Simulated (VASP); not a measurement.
Here is a VASP 6.6.1 calculation.

The input POSCAR:

```
NaCl
1.0
    0.0000000000      2.8479700445      2.8479700445
    2.8479700445      0.0000000000      2.8479700445
    2.8479700445      2.8479700445      0.0000000000
Na Cl
1 1
Direct
    0.0000000000      0.0000000000      0.0000000000
    0.5000000000      0.5000000000      0.5000000000
```

The input INCAR.step1:

```
SYSTEM = NaCl
ALGO = Normal ; EDIFF = 1E-5
ENCUT = 550 ; GGA = PE
GGA_COMPAT = .FALSE. ; ISMEAR = 0
LASPH = .TRUE. ; LCHARG = .FALSE.
LREAL = .FALSE. ; LWAVE = .TRUE.
NBANDS = 14 ; NELM = 120
PREC = Accurate ; SIGMA = 0.02
```

The input INCAR.step2:

```
SYSTEM = NaCl
ALGO = Normal ; EDIFF = 1E-6
ENCUT = 550 ; GGA_COMPAT = .FALSE.
ISIF = 2 ; ISMEAR = 0
ISTART = 1 ; LASPH = .TRUE.
LCHARG = .FALSE. ; LMIXTAU = .TRUE.
LREAL = .FALSE. ; LWAVE = .FALSE.
METAGGA = R2SCAN ; NBANDS = 14
NELM = 120 ; PREC = Accurate
SIGMA = 0.02
```

File KPOINTS:

```
k-points
0
G
  8 8 8
  0 0 0
```

Potentials or basis: VASP PAW PBE potentials, release 64 (Na_pv, Cl).

Run with:

```console
$ cat potpaw_PBE.64/Na_pv/POTCAR potpaw_PBE.64/Cl/POTCAR > POTCAR
$ cp INCAR.step1 INCAR
$ mpirun -np 1 vasp_std > vasp.out
$ cp INCAR.step2 INCAR
$ mpirun -np 1 vasp_std > vasp.out
```

**Question.** What does it give for the pressure?

**Answer.** -1.3 GPa.

**Question.** What does it give for the band gap on the k mesh?

**Answer.** 5.80 eV.

Caveat: the PAW data sets were made with another functional, which shifts forces and pressure a little. A k mesh can miss the band edges.

Cost: the r2SCAN single point behind this (2 atoms in its input) took 37 s (wall time) on one MPI rank of Intel Xeon 8481C. The host was shared with other jobs, which can slow a run.
